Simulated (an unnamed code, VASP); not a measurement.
CO2: VASP beside the unnamed code

Contents of INCAR:

```
ALGO = Normal
EDIFF = 1E-6
EDIFFG = -0.002
ENCUT = 600
GGA = PE
IBRION = 2
ISIF = 3
ISMEAR = 0
IVDW = 12
LASPH = True
LCHARG = False
LREAL = False
LWAVE = False
NELM = 100
NSW = 100
PREC = Accurate
SIGMA = 0.02
```

Contents of KPOINTS:

```
k-points
0
Gamma
  4 4 4
```

The input POSCAR:

```
CO2
1.0
    5.7111048815      0.0000000000      0.0000000000
    0.0000000000      5.7111048815      0.0000000000
    0.0000000000      0.0000000000      5.7111048815
C O
4 8
Direct
    0.0000000000      0.0000000000      0.0000000000
    0.5000000000      0.0000000000      0.5000000000
    0.5000000000      0.5000000000      0.0000000000
    0.0000000000      0.5000000000      0.5000000000
    0.1182393802      0.1182393802      0.1182393802
    0.3817606198      0.8817606198      0.6182393802
    0.6182393802      0.3817606198      0.8817606198
    0.8817606198      0.6182393802      0.3817606198
    0.8817606198      0.8817606198      0.8817606198
    0.6182393802      0.1182393802      0.3817606198
    0.3817606198      0.6182393802      0.1182393802
    0.1182393802      0.3817606198      0.6182393802
```

Input for the unnamed code:

```yaml
crystal:
  lattice:
    - [5.7111048815, 0.0, 0.0]
    - [0.0, 5.7111048815, 0.0]
    - [0.0, 0.0, 5.7111048815]
  atoms:
    - { symbol: C, position: [0.0, 0.0, 0.0] }
    - { symbol: C, position: [0.5, 0.0, 0.5] }
    - { symbol: C, position: [0.5, 0.5, 0.0] }
    - { symbol: C, position: [0.0, 0.5, 0.5] }
    - { symbol: O, position: [0.1182393802, 0.1182393802, 0.1182393802] }
    - { symbol: O, position: [0.3817606198, 0.8817606198, 0.6182393802] }
    - { symbol: O, position: [0.6182393802, 0.3817606198, 0.8817606198] }
    - { symbol: O, position: [0.8817606198, 0.6182393802, 0.3817606198] }
    - { symbol: O, position: [0.8817606198, 0.8817606198, 0.8817606198] }
    - { symbol: O, position: [0.6182393802, 0.1182393802, 0.3817606198] }
    - { symbol: O, position: [0.3817606198, 0.6182393802, 0.1182393802] }
    - { symbol: O, position: [0.1182393802, 0.3817606198, 0.6182393802] }
basis:
  ecutwfc: 600.0
kpoints:
  mp_grid: { grid: [4, 4, 4] }
hamiltonian:
  xc: pbe
  dispersion: d3bj
  pseudopotentials: { kind: paw }
scf:
  occupations: { method: gaussian, width: 0.02 }
output:
  forces: true
  stress: true
  eigenvalues: true
relax:
  adjacent_minimum: "off"
  f_tol: 0.002
  max_steps: 80
  cell: { stress_tol: 0.02 }
```

Alike in both runs: task relaxation of cell and atoms; functional PBE; dispersion D3(BJ); k mesh 4 × 4 × 4; occupations gaussian, width 0.02 eV; no spin polarisation.

```csv
,VASP,unnamed code
version,VASP 6.6.1,unnamed code
potentials or method,"VASP PAW PBE potentials, release 64 (C, O)","scalar-relativistic, plane waves, PAW"
plane-wave cutoff (eV),600,600
valence electrons in the cell,64,64
```

|  | VASP | unnamed code | unnamed code less VASP |
| --- | --- | --- | --- |
| gap on the k mesh at the Fermi level, each at its own relaxed structure (eV) | 6.72 | 6.74 | +0.024 |
| relaxed volume (Å³/atom) | 14.75 | 15.61 | +0.861 |
| relaxed length of the cell vector where the two differ most in proportion (Å) | 5.615 | 5.722 | +0.1072 |

One of these differences is far larger than is usual between the two programs; its cause wasn't traced.

Noted on VASP's run: the standard files for N, O and F lose accuracy on very short bonds.

Time and hardware:

|  | VASP | unnamed code |
| --- | --- | --- |
| wall time | not given | 10 s |
| run on | 1 core | 4 threads |
| processor | Intel Xeon Platinum 8259CL (Skylake/Cascade Lake) | Arm Neoverse V1 |
| launch command | `mpirun -np 1 vasp_std > vasp.out` | `dft run input.yaml --threads 4 --pin off --max-ram 10240MiB --backend cpu --events-out ev --progress --plain --runs-dir out` |

Each run was timed once on a host shared with other jobs, which can slow it. The unnamed code's time covers its whole relaxation, of 4 steps. The unnamed code was a development build.
